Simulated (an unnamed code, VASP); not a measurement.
**LaHg2: VASP beside the unnamed code**

```
La Hg
1.0
     4.94142    0.00000    0.00000
    -2.47071    4.27939    0.00000
     0.00000    0.00000    3.62783
La Hg
1 2
Direct
  0.00000 0.00000 0.00000
  0.33333 0.66667 0.50000
  0.66667 0.33333 0.50000
```

Change from the starting cell: volume scaled by 0.99, crystal datasets.

Alike in both runs: task electric field gradients; functional LDA; k mesh 8 × 8 × 9; occupations fermi-dirac, width 0.08 eV; no spin polarisation.

|  | VASP | unnamed code |
| --- | --- | --- |
| version | VASP 6.6.1 | unnamed code |
| potentials or method | VASP PAW LDA potentials, release 64 (La, Hg), cutoff 520 eV | all-electron PAW with datasets made for the crystal, scalar-relativistic |

```csv
,VASP,unnamed code,unnamed code less VASP
pressure (GPa),-1.9,-2.4,-0.44
"traceless stress, the component that is largest in VASP (GPa)",-1.10,-0.81,+0.289
size of Vzz on the site where it differs most (V/Å²),319.2,281.2,-38.01
```

LDA's correlation is that of Perdew and Zunger in VASP and of Perdew and Wang (1992) in the unnamed code. The unnamed code ran all-electron here, and VASP with PAW potentials.

Neither program's run includes spin-orbit coupling.

How long it took:

- unnamed code: 12 s of wall time on 1 thread of an Intel Xeon 6975P-C (Granite Rapids), started by `dft run input.yaml --threads 1 --pin off --max-ram 4096MiB --backend cpu --events-out ev --progress --plain --runs-dir out`.

Each run was timed once on a host shared with other jobs, which can slow it. A run may also have computed things that aren't shown. The unnamed code was a development build.
